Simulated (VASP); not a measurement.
Write the native input for VASP 6.6.1 that does the following.

```yaml
Task: single point
Functional: LDA
Potentials_or_basis: VASP PAW LDA potentials, release 64 (Li_sv, Mg)
Cutoff: 750 eV
k_mesh: 3 × 3 × 3
Occupations: gaussian, width 0.1 eV
Spin: no spin polarisation
Dipole_correction: no
Further_INCAR_settings: ALGO = Normal; EDIFF = 1e-06; NBANDS = 12
```

The structure of LiMg3 lies in POSCAR:

```
LiMg3
1.0
    4.4110690000      0.0000000000      0.0000000000
    0.0000000000      4.4110690000      0.0000000000
    0.0000000000      0.0000000000      4.4110690000
Li Mg
1 3
Direct
    0.0000000000      0.0000000000      0.0000000000
    0.5000000000      0.5000000000      0.0000000000
    0.5000000000      0.0000000000      0.5000000000
    0.0000000000      0.5000000000      0.5000000000
```

These files were run (other wordings do the same):

INCAR

```
SYSTEM = LiMg3
  ALGO = Normal
  EDIFF = 1E-6
  ENCUT = 750
  GGA_COMPAT = .FALSE.
  ISIF = 2
  ISMEAR = 0
  LASPH = .TRUE.
  LCHARG = .FALSE.
  LREAL = .FALSE.
  LWAVE = .FALSE.
  NBANDS = 12
  NELM = 120
  PREC = Accurate
  SIGMA = 0.1
```

KPOINTS

```
k-points
0
G
  3 3 3
  0 0 0
```

Potentials or basis: VASP PAW LDA potentials, release 64 (Li_sv, Mg).

Launch:

```bash
$ cat potpaw_LDA.64/Li_sv/POTCAR potpaw_LDA.64/Mg/POTCAR > POTCAR
$ mpirun -np 1 vasp_std > vasp.out
```

Results of the run:

```yaml
Pressure: -1.7 GPa
Band_gap_on_the_k_mesh: zero (an odd number of electrons rules out a gap without spin polarisation)
```

Caveat: the k points lie up to 0.47 Å⁻¹ apart, too coarse for converged energies and pressures of a metal.

It took 7.5 s on 1 thread of Intel Xeon 8481C (shared host), peak memory 0.19 GiB.
